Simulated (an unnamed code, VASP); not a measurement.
## MgAl2C2: VASP beside the unnamed code

```
Mg Al C
1.0
     3.37700    0.00000    0.00000
    -1.68850    2.92457    0.00000
     0.00000    0.00000    5.81700
Mg Al C
1 2 2
Direct
  0.99831 0.99759 0.99550
  0.32818 0.67145 0.34306
  0.67317 0.33048 0.66062
  0.33537 0.66611 0.71602
  0.66501 0.33443 0.28483
```

Alike in both runs: task single point; functional LDA; k mesh 4 × 4 × 2; occupations methfessel-paxton of order 1, width 0.01 eV; no spin polarisation.

|  | VASP | unnamed code |
| --- | --- | --- |
| version | VASP 6.6.1 | unnamed code |
| potentials or method | VASP PAW LDA potentials, release 64 (Mg, Al, C), cutoff 600 eV | plane waves, PAW |
| valence electrons in the cell | 16 | 24 |

VASP gave:

* rms of the force components (eV/Å): 0.606

Which values does the unnamed code return?

rms of the force components (eV/Å): 0.599.

LDA's correlation is that of Perdew and Zunger in VASP and of Perdew and Wang (1992) in the unnamed code. Atom by atom the forces differ by 0.010 eV/Å (rms over components). VASP's potentials hold 16 valence electrons a cell and the unnamed code's 24, so a difference there can come from the potentials and not from the codes.

The k mesh is coarse, so the values compare programs but aren't converged.
